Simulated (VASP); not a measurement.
Here is a VASP 6.6.1 calculation.

The input INCAR:

```
PREC     = Accurate       # precision mode
ENCUT    = 520            # plane-wave cutoff, eV
EDIFF    = 1E-6           # SCF threshold, eV
ISMEAR   = -1             # smearing method
SIGMA    = 0.06122561905347299 # smearing width, eV
LREAL    = False          # projectors in reciprocal space
LASPH    = True           # aspherical terms in the spheres
NELM     = 60             # most SCF steps
ALGO     = Normal         # electronic algorithm
ISIF     = 2              # what is computed and relaxed
LWAVE    = False          # write WAVECAR
LCHARG   = True           # write CHGCAR
GGA      = PE             # functional
LELF     = True           # ELF
LVHAR    = True         
NBANDS   = 11             # bands
```

The input KPOINTS:

```
regular mesh
0
Gamma
  46 46 46
```

The input POSCAR:

```
Ni
1.0
    2.3248255930      0.0000000000      0.0000000000
    0.0000000000      2.3248255930      0.0000000000
    0.0000000000      0.0000000000      2.3248255930
Ni
1
Direct
    0.0000000000      0.0000000000      0.0000000000
```

Potentials or basis: VASP PAW PBE potentials, release 64 (Ni).

Command:

```sh
$ cat potpaw_PBE.64/Ni/POTCAR > POTCAR
$ mpirun -np 1 vasp_std > vasp.out
```

Predict the band gap on the k mesh.

zero (bands 5 and 6 overlap by 1.28 eV).

Estimate the pressure.

-0.1 GPa.

Caveat: the run has no spin polarisation. Spin polarisation is off, so any magnetic state and its effect on volume and gap are missing.

Cost: the PBE single point behind this took 3.6 min of wall time on one MPI rank of Intel Xeon Platinum 8259CL (Skylake/Cascade Lake). The host was shared with other jobs, which can slow a run.
